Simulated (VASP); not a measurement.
Sb, 1 atom in the cell. The structure is cubic, space group Pm-3m (No. 221). Conventional cell: a = 2.889 Å, b = 2.889 Å, c = 2.889 Å, α = 90.00°, β = 90.00°, γ = 90.00°. Sb (site symmetry m-3m) has 6 Sb at 2.89 Å within 3.8 Å. This isn't the form of Sb at room conditions, which is rhombohedral.

| Quantity | Value |
| --- | --- |
| Program | VASP 6.6.1 |
| Task | single point |
| Functional | PBEsol |
| Potentials or basis | VASP PAW PBE potentials, release 64 (Sb) |
| Cutoff | 500 eV |
| k mesh | 14 × 14 × 14 |
| Occupations | fermi-dirac, width 0.05 eV |
| Spin | no spin polarisation |
| Dipole correction | no |
| Further INCAR settings | ALGO = Normal; EDIFF = 1e-06; NBANDS = 8 |

Potentials or basis: VASP PAW PBE potentials, release 64 (Sb).

Run with:

```console
$ cat potpaw_PBE.64/Sb/POTCAR > POTCAR
$ mpirun -np 1 vasp_std > vasp.out
```

Hardware: 1 thread of Intel Xeon 8259CL (shared host).

Question: How long does it take, and how much memory?

Answer: Run time: 22 s on 1 thread of Intel Xeon 8259CL, on a shared host, peak memory 0.15 GiB. Counts: scf iterations 9, k points 120.
